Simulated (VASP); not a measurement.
# RuF2: single point with r2SCAN+U

RuF2:

```
Ru F
1.0
     1.47662    0.85253    4.46437
    -1.47662    0.85253    4.46437
     0.00000   -1.70505    4.46437
Ru F
1 2
Cartesian
  0.0000 0.0000 0.0000
  0.0000 0.0000 3.3751
  0.0000 0.0000 10.0181
```

| Property | Result |
| --- | --- |
| Program | VASP 6.6.1 |
| Task | single point |
| Functional | r2SCAN |
| Potentials or basis | VASP PAW PBE potentials, release 64 (Ru_sv, F) |
| Cutoff | 770 eV |
| k mesh | 7 × 7 × 7 |
| Occupations | gaussian, width 0.05 eV |
| Spin | no spin polarisation |
| Hubbard terms | Ru d U = 4.0 eV |
| Dipole correction | no |
| Further INCAR settings | ALGO = Normal; EDIFF = 1e-06; NBANDS = 22 |

The pressure is 32.0 GPa, the largest force is 1.746 eV/Å and the band gap on the k mesh is 3.68 eV (least direct gap 4.06 eV).

Forces in eV/Å, atoms in the order of the input:
```
Ru   0.000  0.000  0.000
F    0.000  0.000 -1.746
F    0.000  0.000  1.746
```

Stress tensor (GPa, compression positive):
```
38.39  0.00  0.00
 0.00 38.39  0.00
 0.00  0.00 19.20
```

Levels at points of the mesh, in eV from the valence-band top:
```tsv
k point	band 13	band 14	band 15	band 16	band 17	band 18
(0.00, 0.00, 0.00)	-1.40	-1.40	-0.38	3.68	4.50	4.50
```

Eigenvalues of the final occupation matrices:
| site | spin | trace | eigenvalues |
| --- | --- | --- | --- |
| site 1 d | 1 | 2.82 | 0.13 0.13 0.85 0.85 0.86 |
| site 1 d | 2 | 2.82 | 0.13 0.13 0.85 0.85 0.86 |

It took 8.9 min on 1 thread of AMD EPYC 7R13 Processor (Zen 3) (shared host), peak memory 0.34 GiB.

Caveat: the stress differs along the axes, from 19 to 38 GPa; the PAW data sets were made with another functional, which shifts forces and pressure a little. A k mesh can miss the band edges.
